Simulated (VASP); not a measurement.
Here is a VASP 6.6.1 calculation.

File INCAR:

```
PREC = Accurate
ENCUT = 600
EDIFF = 1E-6
ISMEAR = 0
SIGMA = 0.2
LREAL = False
LASPH = True
NELM = 120
ALGO = Normal
ISIF = 2
LWAVE = False
LCHARG = False
GGA = PE
NBANDS = 25
GGA_COMPAT = False
```

The input KPOINTS:

```
regular mesh
0
Gamma
  3 3 3
```

The input POSCAR:

```
Mg4Se
1.0
    5.9883433648      0.0000000000      0.0000000000
    0.0000000000      5.9883433648      0.0000000000
    0.0000000000      0.0000000000      6.3348126564
Mg Se
8 2
Direct
    0.7647592146      0.3680809991      0.8467096584
    0.2352407854      0.6319190009      0.8467096584
    0.6319190009      0.7647592146      0.1532903416
    0.3680809991      0.2352407854      0.1532903416
    0.8680809991      0.2647592146      0.3467096584
    0.2647592146      0.1319190009      0.6532903416
    0.1319190009      0.7352407854      0.3467096584
    0.7352407854      0.8680809991      0.6532903416
    0.0000000000      0.0000000000      0.0000000000
    0.5000000000      0.5000000000      0.5000000000
```

Potentials or basis: VASP PAW PBE potentials, release 64 (Mg, Se).

The run is started by

```sh
$ cat potpaw_PBE.64/Mg/POTCAR potpaw_PBE.64/Se/POTCAR > POTCAR
$ mpirun -np 1 vasp_std > vasp.out
```

Task: Predict the band gap on the k mesh.

Result: Zero (bands 14 and 15 overlap by 1.33 eV).

Task: Estimate the largest force.

Result: 0.046 eV/Å.

Task: Estimate the pressure.

Result: 0.5 GPa.

Forces in eV/Å, atoms in the order of the input:
```
Mg   0.020 -0.040  0.012
Mg  -0.020  0.040  0.012
Mg   0.040  0.020 -0.012
Mg  -0.040 -0.020 -0.012
Mg  -0.040  0.020  0.012
Mg   0.020  0.040 -0.012
Mg   0.040 -0.020  0.012
Mg  -0.020 -0.040 -0.012
Se   0.000  0.000  0.000
Se   0.000  0.000  0.000
```

Run time: the PBE single point behind this (10 atoms in its input) took 92 s of wall time on one MPI rank of Intel Xeon 8481C. The host was shared, so the time is rough.
